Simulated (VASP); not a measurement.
GaSb:

```
Ga Sb
1.0
     0.00000    3.05900    3.05900
     3.05900    0.00000    3.05900
     3.05900    3.05900    0.00000
Ga Sb
1 1
Cartesian
  0.0000 0.0000 0.0000
  1.5295 1.5295 1.5295
```

```yaml
Program: VASP 6.6.1
Task: relaxation of cell and atoms
Functional: LDA
Potentials_or_basis: VASP PAW LDA potentials, release 64 (Ga_d, Sb)
Cutoff: 500 eV
k_mesh: 9 × 9 × 9
Occupations: fermi-dirac, width 0.1 eV
Spin: no spin polarisation
```

At the start: pressure -1.6 GPa; volume 28.62 Å³/atom.

Question: How do energy, volume and symmetry change on relaxing?

Answer: Over 3 steps the energy falls by 4.2 meV/atom and the volume is 27.78 Å³/atom (-3.0 %); space group F-43m (No. 216, to 0.1 Å) before and after.

Step by step:
```csv
step,energy change (eV),largest force (eV/Å),pressure (GPa),volume (Å³)
1,0.0000,0.0000,-1.56,57.25
2,-0.0073,0.0000,0.60,54.97
3,-0.0084,0.0000,0.00,55.56
```

Final structure:
```xyz
2
Lattice="0.0000 3.0286 3.0286 3.0286 0.0000 3.0286 3.0286 3.0286 0.0000" Properties=species:S:1:pos:R:3 pbc="T T T"
Ga    0.0000    0.0000    0.0000
Sb    1.5143    1.5143    1.5143
```

Time and hardware: the LDA cell relaxation behind this (2 atoms in its input) needed 26 s of wall time on one MPI rank of Intel Xeon 8481C. Launch command: `mpirun -np 1 vasp_std > vasp.out`. The host was shared, so the time is rough.
